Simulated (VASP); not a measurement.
# Mg (P2_1/c) in VASP: a series of runs, part 2 of 2

VASP 6.6.1. Earlier steps stand in the parts before.

## (3) Relaxation of cell and atoms, PBE

File INCAR:

```
PREC = Accurate
ENCUT = 600
EDIFF = 1E-7
ISMEAR = 0
SIGMA = 0.1
LREAL = False
LASPH = True
NELM = 100
ALGO = Normal
ISIF = 3
LWAVE = False
LCHARG = False
GGA = PE
IBRION = 2
NSW = 90
EDIFFG = -0.04
```

File KPOINTS:

```
Automatic mesh
0
Gamma
  4 4 4
```

File POSCAR:

```
Mg
1.0
    5.2570849783      0.0000000000      0.0000000000
    0.0000000000      5.7140418582      0.0000000000
   -2.3580889391      0.0000000000      5.1983797529
Mg
6
Direct
    0.0000000000      0.0000000000      0.0000000000
    0.0000000000      0.5000000000      0.5000000000
    0.4250000000      0.3600000000      0.2650000000
    0.5750000000      0.8600000000      0.2350000000
    0.5750000000      0.6400000000      0.7350000000
    0.4250000000      0.1400000000      0.7650000000
```

Potentials or basis: VASP PAW PBE potentials, release 64 (Mg).

Command:

```sh
$ cat potpaw_PBE.64/Mg/POTCAR > POTCAR
$ mpirun -np 1 vasp_std > vasp.out
```

OUTCAR:

```text
PREC = Accurate
   ENCUT = 600
   EDIFF = 1E-7
   ISMEAR = 0
   LREAL = False
   LASPH = True
   NELM = 100
   ISIF = 3
   GGA = PE
   IBRION = 2
   NSW = 90
   EDIFFG = -0.04

 ion  position               nearest neighbor table
   1  0.000  0.000  0.000-   4 2.87   6 2.87   5 2.95   3 2.95   6 3.15   4 3.15
   2  0.000  0.500  0.500-   5 2.87   3 2.87   6 2.95   4 2.95   3 3.15   5 3.15
   3  0.425  0.360  0.265-   2 2.87   5 2.94   1 2.95   4 2.99   4 2.99   6 3.12   6 3.12   2 3.15

   4  0.575  0.860  0.235-   1 2.87   6 2.94   2 2.95   3 2.99   3 2.99   5 3.12   5 3.12   1 3.15

   5  0.575  0.640  0.735-   2 2.87   3 2.94   1 2.95   6 2.99   6 2.99   4 3.12   4 3.12   2 3.15

   6  0.425  0.140  0.765-   1 2.87   4 2.94   2 2.95   5 2.99   5 2.99   3 3.12   3 3.12   1 3.15

  LATTYP: Found a simple monoclinic cell.
 ALAT       =     5.2570849783
 B/A-ratio  =     1.0869221026
 C/A-ratio  =     1.0858140041
 COS(beta)  =    -0.4131043283

  Lattice vectors:

 A1 = (   5.2570849783,   0.0000000000,   0.0000000000)
 A2 = (   0.0000000000,   5.7140418582,   0.0000000000)
 A3 = (  -2.3580889391,   0.0000000000,   5.1983797529)

Analysis of symmetry for initial positions (statically):
=====================================================================
 Subroutine PRICEL returns:
 Original cell was already a primitive cell.

 Routine SETGRP: Setting up the symmetry group for a
 simple monoclinic supercell.

[... 379 lines left out ...]

 number of electron      12.0000000 magnetization

 Free energy of the ion-electron system (eV)
  ---------------------------------------------------
  ext. energy  EPLUGINS =         0.00000000
  ---------------------------------------------------
  free energy    TOTEN  =        -8.94947081 eV

  energy without entropy =       -8.93982365  energy(sigma->0) =       -8.94464723

 E-fermi :   2.5234     XC(G=0):  -8.4702

 val. band max:        2.4708479936   @ k =   0.5000   0.0000   0.5000
 cond. band min:       2.5790916093   @ k =   0.0000   0.2500   0.0000
 fundamental gap:      0.1082436156
 Fermi energy:         2.5233930150

 k-point     1 :       0.0000    0.0000    0.0000
  band No.  band energies     occupation
      1      -4.3041      2.00000
      2       0.6264      2.00000
      3       0.7883      2.00000
      4       1.8856      2.00000
      5       1.8890      2.00000
      6       2.2848      1.99926
      7       2.2874      1.99916
      8       2.6471      0.08028
      9       2.6485      0.07687
     10       6.5811      0.00000
[... 287 lines left out ...]
 k-point    24 :       0.5000    0.0000    0.5000
  band No.  band energies     occupation
      1      -2.5549      2.00000
      2      -2.5549      2.00000
      3       0.5054      2.00000
      4       0.5054      2.00000
      5       2.2518      1.99988
      6       2.2518      1.99988
      7       2.4708      1.54258
      8       2.4708      1.54258
      9       5.1943      0.00000
     10       5.1943      0.00000

 [... further k-points ...]

------------------------ aborting loop because EDIFF is reached ----------------------------------------

  FORCE on cell =-STRESS in cart. coord.  units (eV):
  Direction    XX          YY          ZZ          XY          YZ          ZX
  --------------------------------------------------------------------------------------
  -------------------------------------------------------------------------------------
  Total       -0.0705731      0.0475388     -0.0523854      0.0000000      0.0000000     -0.1736481
  in kB       -0.8154920      0.5493241     -0.6053287      0.0000000      0.0000000     -2.0065533
  external PRESSURE =      -0.2904989 kB  Pullay stress =       0.0000000 kB
[... 21 lines left out ...]
  FREE ENERGIE OF THE ION-ELECTRON SYSTEM (eV)
  ---------------------------------------------------
  free  energy   TOTEN  =        -8.9494708084 eV

  energy  without entropy=       -8.9398236499  energy(sigma->0) =       -8.94464723

 reached required accuracy - stopping structural energy minimisation
```

CONTCAR:

```text
Mg
   1.00000000000000
     5.5061157192787764    0.0000000000000000   -0.0551516246887187
     0.0000000000000000    5.4231623821454900    0.0000000000000000
    -2.4571319669757155    0.0000000000000000    4.6679665095696858
  Mg
     6
Direct
     0.0000000000000000    0.0000000000000000    1.0000000000000000
     0.0000000000000000    0.5000000000000000    0.5000000000000000
     0.3332005242066829    0.4921957490030843    0.1665737437148196
     0.6667994757933169    0.9921957490030843    0.3334262562851805
     0.6667994757933169    0.5078042509969157    0.8334262562851806
     0.3332005242066829    0.0078042509969157    0.6665737437148194

  0.00000000E+00  0.00000000E+00  0.00000000E+00
  0.00000000E+00  0.00000000E+00  0.00000000E+00
  0.00000000E+00  0.00000000E+00  0.00000000E+00
  0.00000000E+00  0.00000000E+00  0.00000000E+00
  0.00000000E+00  0.00000000E+00  0.00000000E+00
  0.00000000E+00  0.00000000E+00  0.00000000E+00
```

Wall time 31 min (1 thread of Oxide Virtual Turin-like, shared host); peak memory 0.3 GiB.

Results:

* Free energy: -8.9495 eV
* Relaxed volume: 23.11 Å³/atom
* Relaxed cell: a = 5.506 Å, b = 5.423 Å, c = 5.275 Å, α = 90.00°, β = 118.34°, γ = 90.00°
* Space group after relaxing (to 0.1 Å): I4/mmm (No. 139)
* Energy gained by relaxing: 251.7 meV/atom
* Ionic steps: 32
* Pressure after relaxing: 0.0 GPa
* Largest force after relaxing: 0.024 eV/Å
* Band gap on the k mesh: zero (bands 6 and 7 overlap by 0.77 eV)

Forces on the atoms (eV/Å):
```
Mg   0.000  0.000  0.000
Mg   0.000  0.000  0.000
Mg   0.005  0.023  0.003
Mg  -0.005  0.023 -0.003
Mg  -0.005 -0.023 -0.003
Mg   0.005 -0.023  0.003
```

Stress tensor (GPa, compression positive):
```
-0.08  0.00 -0.20
 0.00  0.05  0.00
-0.20  0.00 -0.06
```

Step by step:
```csv
step,energy change (eV),largest force (eV/Å),pressure (GPa),volume (Å³)
1,0.0000,0.5029,1.22,156.16
2,-0.2253,0.4330,-0.14,160.53
3,-0.2887,0.4219,-0.96,164.13
4,-0.2933,0.4221,-1.11,164.96
5,-0.3774,0.4693,-0.63,160.57
6,-0.5108,0.6236,1.39,147.66
7,-0.5629,0.6176,1.37,146.98
8,-0.7103,0.5883,1.38,144.94
9,-0.9237,0.4861,1.69,140.79
10,-0.4717,0.9589,4.62,132.23
11,-0.9383,0.4485,1.96,139.48
12,-0.9411,0.4339,2.18,138.45
13,-1.0787,0.3789,0.45,143.66
14,-1.1239,0.3632,-1.07,149.62
15,-1.1836,0.3668,-0.79,147.28
16,-1.3012,0.3491,0.42,140.28
17,-0.9493,0.1524,4.95,126.31
18,-1.2945,0.3645,0.83,138.67
19,-1.3520,0.2733,0.54,139.02
20,-1.4365,0.1914,-0.11,140.05
21,-1.4379,0.2146,-0.17,140.20
22,-1.4630,0.1827,-0.10,139.50
23,-1.4790,0.1455,0.10,138.54
24,-1.4363,0.0973,0.71,136.47
25,-1.4805,0.1353,0.17,138.24
26,-1.4919,0.0915,-0.06,139.05
27,-1.4978,0.0543,-0.36,140.18
28,-1.5047,0.0618,-0.04,138.92
29,-1.5052,0.0696,0.06,138.53
30,-1.5072,0.0550,0.02,138.64
31,-1.5085,0.0299,-0.07,138.86
32,-1.5099,0.0240,-0.03,138.65
```

Final structure:
```
Mg
1.0
     5.50612    0.00000   -0.05515
     0.00000    5.42316    0.00000
    -2.45713    0.00000    4.66797
Mg
6
Direct
  0.00000 0.00000 0.00000
  0.00000 0.50000 0.50000
  0.33320 0.49220 0.16657
  0.66680 0.99220 0.33343
  0.66680 0.50780 0.83343
  0.33320 0.00780 0.66657
```

The gap in the log of VASP goes by the Fermi energy; the results here count the filled bands.